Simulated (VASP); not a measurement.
The system is ScAl3.

```
CELL_PARAMETERS angstrom
-2.01280 2.01280 4.42320
2.01280 -2.01280 4.42320
2.01280 2.01280 -4.42320
ATOMIC_POSITIONS crystal
Sc 0.00000 0.00000 0.00000
Al 0.75000 0.25000 0.50000
Al 0.25000 0.75000 0.50000
Al 0.50000 0.50000 0.00000
```

Base run:

* Program: VASP 6.6.1
* Functional: BLYP
* Potentials or basis: VASP PAW PBE potentials, release 64 (Sc_sv, Al)
* Cutoff: 500 eV
* k mesh: 7 × 7 × 7
* Occupations: fermi-dirac, width 0.15 eV
* Spin: no spin polarisation

Its results: band gap on the k mesh zero (bands 10 and 11 overlap by 2.10 eV); pressure 2.7 GPa.

**Question.** The run is repeated on the same cell with these changes: functional from BLYP to LDA; potentials or basis from VASP PAW PBE potentials, release 64 (Sc_sv, Al) to VASP PAW LDA potentials, release 64 (Sc_sv, Al). What comes out?

**Answer.** Band gap on the k mesh zero (bands 10 and 11 overlap by 2.09 eV); pressure -4.5 GPa.

Caveats: the PAW data sets were made with another functional, which shifts forces and pressure a little (at least some runs); the cell stands under tension (at least some runs).

Wall times with 4 atoms in the input: LDA single point, 87 s on one MPI rank of Intel Xeon (Emerald Rapids); BLYP single point, 98 s on one MPI rank of Intel Xeon 8481C. Launch command: `mpirun -np 1 vasp_std > vasp.out`. The times give a sense of scale, and aren't a controlled comparison. The hosts were shared with other jobs, which can slow a run.
